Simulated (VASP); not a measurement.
Here is a VASP 6.6.1 calculation.

The input INCAR:

```
ALGO = Fast
EDIFF = 1E-7
ENCUT = 520
GGA = PE
ISIF = 2
ISMEAR = -1
ISPIN = 2
LASPH = True
LCHARG = False
LMAXMIX = 4
LORBIT = 11
LREAL = False
LWAVE = False
MAGMOM = 3 0.8
NBANDS = 20
NELM = 150
PREC = Accurate
SIGMA = 0.05
```

Contents of KPOINTS:

```
k-points
0
Gamma
  14 14 14
```

The input POSCAR:

```
FeIr
1.0
    1.3584259545      0.7842875905      4.2497758083
   -1.3584259545      0.7842875905      4.2497758083
    0.0000000000     -1.5685751810      4.2497758083
Fe Ir
1 1
Direct
    0.0000000000      0.0000000000      0.0000000000
    0.5000000000      0.5000000000      0.5000000000
```

Potentials or basis: VASP PAW PBE potentials, release 64 (Fe, Ir).

Launch:

```bash
$ cat potpaw_PBE.64/Fe/POTCAR potpaw_PBE.64/Ir/POTCAR > POTCAR
$ mpirun -np 1 vasp_std > vasp.out
```

Problem. What does it give for the net moment?

Solution. 2.77 μB per cell.

Problem. Predict the pressure.

Solution. -3.9 GPa.

Problem. Predict the site moments.

Solution. Fe +2.60; Ir +0.15 μB.

Stress tensor (GPa, compression positive):
```
-5.90  0.00  0.00
 0.00 -5.90  0.00
 0.00  0.00  0.06
```

Caveat: the cell stands under tension.

The PBE single point behind this (2 atoms in its input) took 5.8 min of wall time on one MPI rank of Intel Xeon 6975P-C (Granite Rapids). The host was shared, so the time is rough.
